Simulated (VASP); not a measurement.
# BAs in VASP: single point with r2SCAN+rVV10

Aim: the single point of BAs with r2SCAN+rVV10.

All numbers are computed with VASP 6.6.1; they aren't measurements. Logs are shortened: lines on timing, memory, paths and dates and some standing lists are left out, and cuts for length are marked.

## (1) The cell of the first run

The cell holds a slab with vacuum, 2 atoms: a = 3.330 Å, b = 3.330 Å, c = 21.560 Å, α = 90.00°, β = 90.00°, γ = 120.00°.

## (2) Single point, r2SCAN+rVV10

Input file POSCAR:

```
BAs
1.0
    3.3303547932      0.0000000000      0.0000000000
   -1.6651773966      2.8841718545      0.0000000000
    0.0000000000      0.0000000000     21.5600000000
B As
1 1
Direct
    0.0000000000      0.0000000000      0.6594319565
    0.3333333333      0.6666666667      0.6590350803
```

Input file INCAR.step1:

```
PREC = Accurate
ENCUT = 460
ISMEAR = 0
SIGMA = 0.04
LREAL = False
LASPH = True
NELM = 120
LDIPOL = True
IDIPOL = 3
DIPOL = 0.5 0.5 0.659
NBANDS = 11
GGA = PE
ALGO = Normal
EDIFF = 1E-5
LWAVE = True
LCHARG = False
GGA_COMPAT = False
NELMDL = -8
```

Input file INCAR.step2:

```
PREC = Accurate
ENCUT = 460
EDIFF = 1E-6
ISMEAR = 0
SIGMA = 0.04
LREAL = False
LASPH = True
NELM = 120
ALGO = Normal
ISIF = 2
LWAVE = False
LCHARG = False
LDIPOL = True
IDIPOL = 3
DIPOL = 0.5 0.5 0.659
METAGGA = R2SCAN
LMIXTAU = True
LUSE_VDW = True
IVDW_NL = 2
BPARAM = 11.95
CPARAM = 0.0093
NBANDS = 11
ISTART = 1
GGA_COMPAT = False
```

Input file KPOINTS:

```
Automatic mesh
0
Gamma
  12 12 1
```

Potentials or basis: VASP PAW PBE potentials, release 64 (B, As).

The run is started by

```
$ cat potpaw_PBE.64/B/POTCAR potpaw_PBE.64/As/POTCAR > POTCAR
$ cp INCAR.step1 INCAR
$ mpirun -np 1 vasp_std > vasp.out
$ cp INCAR.step2 INCAR
$ mpirun -np 1 vasp_std > vasp.out
```

OUTCAR:

```text
PREC = Accurate
   ENCUT = 460
   EDIFF = 1E-6
   ISMEAR = 0
   LREAL = False
   LASPH = True
   NELM = 120
   ISIF = 2
   METAGGA = R2SCAN
   IVDW_NL = 2
   BPARAM = 11.95
   ISTART = 1

 ion  position               nearest neighbor table
   1  0.000  0.000  0.659-   2 1.92   2 1.92   2 1.92
   2  0.333  0.667  0.659-   1 1.92   1 1.92   1 1.92

  LATTYP: Found a hexagonal cell.
 ALAT       =     3.3303547932
 C/A-ratio  =     6.4737847283

  Lattice vectors:

 A1 = (   3.3303547932,   0.0000000000,   0.0000000000)
 A2 = (  -1.6651773966,   2.8841718545,   0.0000000000)
 A3 = (   0.0000000000,   0.0000000000,  21.5600000000)

Analysis of symmetry for initial positions (statically):
=====================================================================
 Subroutine PRICEL returns:
 Original cell was already a primitive cell.

 Routine SETGRP: Setting up the symmetry group for a
 hexagonal supercell.

 Subroutine GETGRP returns: Found  6 space group operations
 (whereof  6 operations were pure point group operations)
 out of a pool of 24 trial point group operations.

The static configuration has the point symmetry C_3v.

Analysis of symmetry for dynamics (positions and initial velocities):
=====================================================================
 Subroutine PRICEL returns:
 Original cell was already a primitive cell.

 Routine SETGRP: Setting up the symmetry group for a
 hexagonal supercell.

 Subroutine GETGRP returns: Found  6 space group operations
 (whereof  6 operations were pure point group operations)
 out of a pool of 24 trial point group operations.

The dynamic configuration has the point symmetry C_3v.

 Subroutine INISYM returns: Found  6 space group operations
 (whereof  6 operations are pure point group operations),
 and found     1 'primitive' translations

----------------------------------------------------------------------------------------

                                     Primitive cell

  volume of cell :     207.0906

  direct lattice vectors                    reciprocal lattice vectors
     3.330354793  0.000000000  0.000000000     0.300268308  0.173359989  0.000000000
    -1.665177397  2.884171854  0.000000000     0.000000000  0.346719977  0.000000000
     0.000000000  0.000000000 21.560000000     0.000000000  0.000000000  0.046382189

  length of vectors
     3.330354793  3.330354793 21.560000000     0.346719977  0.346719977  0.046382189

  position of ions in fractional coordinates (direct lattice)
     0.000000000  0.000000000  0.659431957
     0.333333333  0.666666667  0.659035080

  ion indices of the primitive-cell ions
   primitive index   ion index
                 1           1
                 2           2

----------------------------------------------------------------------------------------

 KPOINTS: Automatic mesh

Automatic generation of k-mesh.
 Grid dimensions read from file:
 generate k-points for:   12   12    1

 Generating k-lattice:

  Cartesian coordinates                     Fractional coordinates (reciprocal lattice)
     0.025022359  0.014446666  0.000000000     0.083333333  0.000000000  0.000000000
     0.000000000  0.028893331  0.000000000     0.000000000  0.083333333  0.000000000
     0.000000000  0.000000000  0.046382189     0.000000000  0.000000000  1.000000000

  Length of vectors
     0.028893331  0.028893331  0.046382189

  Shift w.r.t. Gamma in fractional coordinates (k-lattice)
     0.000000000  0.000000000  0.000000000

 Subroutine IBZKPT returns following result:
 ===========================================

 Found     19 irreducible k-points:

 Following reciprocal coordinates:
            Coordinates               Weight
  0.000000  0.000000  0.000000      1.000000
  0.083333  0.000000  0.000000      6.000000
  0.166667  0.000000  0.000000      6.000000
  0.250000  0.000000  0.000000      6.000000
  0.333333  0.000000  0.000000      6.000000
  0.416667  0.000000  0.000000      6.000000
[... 11 lines left out ...]
  0.333333  0.250000  0.000000     12.000000
  0.333333  0.333333  0.000000      2.000000
   k-points           NKPTS =     19   k-points in BZ     NKDIM =     19   number of bands    NBANDS=     11
   number of dos      NEDOS =    301   number of ions     NIONS =      2
   total plane-waves  NPLWV =  92160
   dimension x,y,z NGX =    24 NGY =   24 NGZ =  160
   dimension x,y,z NGXF=    48 NGYF=   48 NGZF=  320
   ions per type =               1   1
   NGX,Y,Z   is equivalent  to a cutoff of  11.98, 11.98, 12.34 a.u.
   NGXF,Y,Z  is equivalent  to a cutoff of  23.96, 23.96, 24.67 a.u.
 SYSTEM =  unknown system
   PREC   = accura    normal or accurate (medium, high low for compatibility)
   ISTART =      1    job   : 0-new  1-cont  2-samecut
   ICHARG =      0    charge: 1-file 2-atom 10-const
   ISPIN  =      1    spin polarized calculation?
   LNONCOLLINEAR =      F non collinear calculations
   LSORBIT =      F    spin-orbit coupling
   LASPH  =      T    aspherical Exc in radial PAW
   ENCUT  =  460.0 eV  33.81 Ry    5.81 a.u.   5.82  5.82 37.70*2*pi/ulx,y,z
   NELM   =    120;   NELMIN=  2; NELMDL=  0     # of ELM steps
   EDIFF  = 0.1E-05   stopping-criterion for ELM
   LREAL  =      F    real-space projection
   EDIFFG = 0.1E-04   stopping-criterion for IOM
   NSW    =      0    number of steps for IOM
   IBRION =     -1    ionic relax: 0-MD 1-quasi-New 2-CG
   NFREE  =      0    steps in history (QN), initial steepest desc. (CG)
   ISIF   =      2    stress and relaxation
   ISYM   =      2    0-nonsym 1-usesym 2-fastsym
   POTIM  = 0.5000    time-step for ionic-motion
   TEBEG  =    0.0;   TEEND  =   0.0 temperature during run
   PSTRESS=    0.0 pullay stress
   NELECT =       8.0000    total number of electrons
   NUPDOWN=      -1.0000    fix difference up-down
   EMIN   =  10.00;   EMAX   =-10.00  energy-range for DOS
   EFERMI =   0.00;   METHOD = LEGACY
   ISMEAR =     0;   SIGMA  =   0.04  broadening in eV -4-tet -1-fermi 0-gaus
   EFERMI_NEDOS =   21; number of points for ismear=-14 and -15
   IALGO  =     38    algorithm
   IMIX   =      4    mixing-type and parameters
     AMIX     =   0.40;   BMIX     =  1.00
     AMIX_MAG =   1.60;   BMIX_MAG =  1.00
  volume/ion in A,a.u.               =     103.55       698.76
  Fermi-wavevector in a.u.,A,eV,Ry     =   0.553416  1.045804  4.167040  0.306269
  Thomas-Fermi vector in A             =   1.586279
   LORBIT       =      0    0 simple, 1 ext, 2 COOP (PROOUT), +10 PAW based schemes
   METAGGA = R2SCAN    functional components
   LHFCALC =     F    Hartree Fock is set to
   AEXX    =    0.0000 exact exchange contribution
   IVDW_NL    =     2    kernel type
   BPARAM     =11.9500
   IVDW    =     0    specifies the selected vdW correction
   LEPSILON=     F    determine dielectric tensor
   LRPA    =     F    only Hartree local field effects (RPA)
 non-spin polarized calculation
 Gauss-broadening in eV      SIGMA  =   0.04
  energy-cutoff  :      460.00
  volume of cell :      207.09
 maximum number of plane-waves:      4684
 NGX is ok and might be reduce to    24
   NGX = 11   NGY = 11   NGZ = 75

 number of electron       8.0000002 magnetization

 dipolmoment           0.000000      0.000000      0.000262 electrons x Angstroem

 Free energy of the ion-electron system (eV)
  ---------------------------------------------------
  ext. energy  EPLUGINS =         0.00000000
  ---------------------------------------------------
  free energy    TOTEN  =       -21.10269933 eV

  energy without entropy =      -21.10269933  energy(sigma->0) =      -21.10269933

 E-fermi :  -3.4552     XC(G=0):  -1.9819

 val. band max:       -3.6416948104   @ k =   0.3333   0.3333   0.0000
 cond. band min:      -2.6906201690   @ k =   0.3333   0.3333   0.0000
 fundamental gap:      0.9510746414
 Fermi energy:        -3.4552337344

 k-point     1 :       0.0000    0.0000    0.0000
  band No.  band energies     occupation
      1     -18.3737      2.00000
      2      -7.9537      2.00000
      3      -5.1693      2.00000
      4      -5.1693      2.00000
      5       0.3362      0.00000
      6       1.2317      0.00000
      7       1.3996      0.00000
      8       1.6190      0.00000
      9       1.6503      0.00000
     10       1.6503      0.00000
     11       2.5002      0.00000

 k-point     2 :       0.0833    0.0000    0.0000
  band No.  band energies     occupation
      1     -18.2674      2.00000
      2      -7.8336      2.00000
      3      -5.8332      2.00000
      4      -5.4050      2.00000
      5       0.4605      0.00000
      6       1.1209      0.00000
      7       1.5230      0.00000
      8       1.7344      0.00000
      9       2.1167      0.00000
     10       2.2020      0.00000
     11       2.6217      0.00000

 k-point     3 :       0.1667    0.0000    0.0000
  band No.  band energies     occupation
      1     -17.9515      2.00000
      2      -7.4765      2.00000
      3      -7.3080      2.00000
      4      -5.9488      2.00000
      5       0.6069      0.00000
      6       0.8968      0.00000
      7       1.8885      0.00000
      8       2.1107      0.00000
      9       2.9469      0.00000
     10       3.1915      0.00000
     11       3.3701      0.00000

 k-point     4 :       0.2500    0.0000    0.0000
  band No.  band energies     occupation
      1     -17.4386      2.00000
      2      -8.9880      2.00000
      3      -6.8946      2.00000
      4      -6.5438      2.00000
      5       0.1336      0.00000
      6       1.4793      0.00000
      7       1.6923      0.00000
      8       2.5461      0.00000
      9       2.7377      0.00000
     10       3.6329      0.00000
     11       3.8414      0.00000

 k-point     5 :       0.3333    0.0000    0.0000
  band No.  band energies     occupation
      1     -16.7633      2.00000
      2     -10.5875      2.00000
      3      -7.0357      2.00000
      4      -6.1203      2.00000
      5      -0.2785      0.00000
      6       0.0969      0.00000
      7       2.3395      0.00000
      8       3.3902      0.00000
      9       3.6144      0.00000
     10       4.4814      0.00000
     11       4.7070      0.00000
[... 141 lines left out ...]
 k-point    16 :       0.4167    0.1667    0.0000
  band No.  band energies     occupation
      1     -15.4181      2.00000
      2     -12.2943      2.00000
      3      -8.8562      2.00000
      4      -4.4018      2.00000
      5      -2.1182      0.00000
      6       1.4545      0.00000
      7       4.2580      0.00000
      8       4.7182      0.00000
      9       5.3859      0.00000
     10       6.2841      0.00000
     11       6.4552      0.00000

 k-point    17 :       0.2500    0.2500    0.0000
  band No.  band energies     occupation
      1     -15.8248      2.00000
      2     -11.4337      2.00000
      3      -9.1955      2.00000
      4      -4.9685      2.00000
      5      -1.2651      0.00000
      6       2.7857      0.00000
      7       3.7141      0.00000
      8       3.8830      0.00000
      9       4.6344      0.00000
     10       5.0105      0.00000
     11       5.0498      0.00000

 k-point    18 :       0.3333    0.2500    0.0000
  band No.  band energies     occupation
      1     -15.2825      2.00000
      2     -12.0552      2.00000
      3      -9.6798      2.00000
      4      -4.1577      2.00000
      5      -2.2008      0.00000
      6       3.0669      0.00000
      7       3.5147      0.00000
      8       4.7685      0.00000
      9       5.7013      0.00000
     10       6.1606      0.00000
     11       6.2602      0.00000

 k-point    19 :       0.3333    0.3333    0.0000
  band No.  band energies     occupation
      1     -15.0612      2.00000
      2     -12.1334      2.00000
      3     -10.0885      2.00000
      4      -3.6417      2.00000
      5      -2.6906      0.00000
      6       3.1831      0.00000
      7       3.7678      0.00000
      8       5.5378      0.00000
      9       6.3145      0.00000
     10       6.7873      0.00000
     11       7.2980      0.00000

------------------------ aborting loop because EDIFF is reached ----------------------------------------

 vacuum level on the upper side and lower side of the slab       (xc-potential included)         0.043         0.037

  FORCE on cell =-STRESS in cart. coord.  units (eV):
  Direction    XX          YY          ZZ          XY          YZ          ZX
  --------------------------------------------------------------------------------------
  -------------------------------------------------------------------------------------
  Total        1.2083732      1.2083732     -0.0094898      0.0000000     -0.0000000      0.0000000
  in kB        9.3487013      9.3487013     -0.0734191      0.0000000     -0.0000000      0.0000000
  external PRESSURE =       6.2079945 kB  Pullay stress =       0.0000000 kB

 VOLUME and BASIS-vectors are now :
 -----------------------------------------------------------------------------
  energy-cutoff  :      460.00
  volume of cell :      207.09
      direct lattice vectors                 reciprocal lattice vectors
     3.330354793  0.000000000  0.000000000     0.300268308  0.173359989  0.000000000
    -1.665177397  2.884171854  0.000000000     0.000000000  0.346719977  0.000000000
     0.000000000  0.000000000 21.560000000     0.000000000  0.000000000  0.046382189

 POSITION                                       TOTAL-FORCE (eV/Angst)
 -----------------------------------------------------------------------------------
      0.00000      0.00000     14.21735         0.000000      0.000000     -0.009890
     -0.00000      1.92278     14.20880        -0.000000      0.000000      0.009890
 -----------------------------------------------------------------------------------
    total drift:                                0.000000     -0.000000      0.000060

  FREE ENERGIE OF THE ION-ELECTRON SYSTEM (eV)
  ---------------------------------------------------
  free  energy   TOTEN  =       -21.1026993303 eV

  energy  without entropy=      -21.1026993303  energy(sigma->0) =      -21.10269933

 vacuum level on the upper side and lower side of the slab         1.443         1.435
```

It took 6.1 min on 1 thread of Intel Xeon 8481C, shared host; peak memory 0.66 GiB.

Results:

```
Free energy            : -21.1027 eV
Largest force          : 0.010 eV/Å
Band gap on the k mesh : 0.95 eV
```

Forces in eV/Å, atoms in the order of the input:
```
B    0.000  0.000 -0.010
As   0.000  0.000  0.010
```

Caveat: the PAW data sets were made with another functional, which shifts forces and pressure a little.
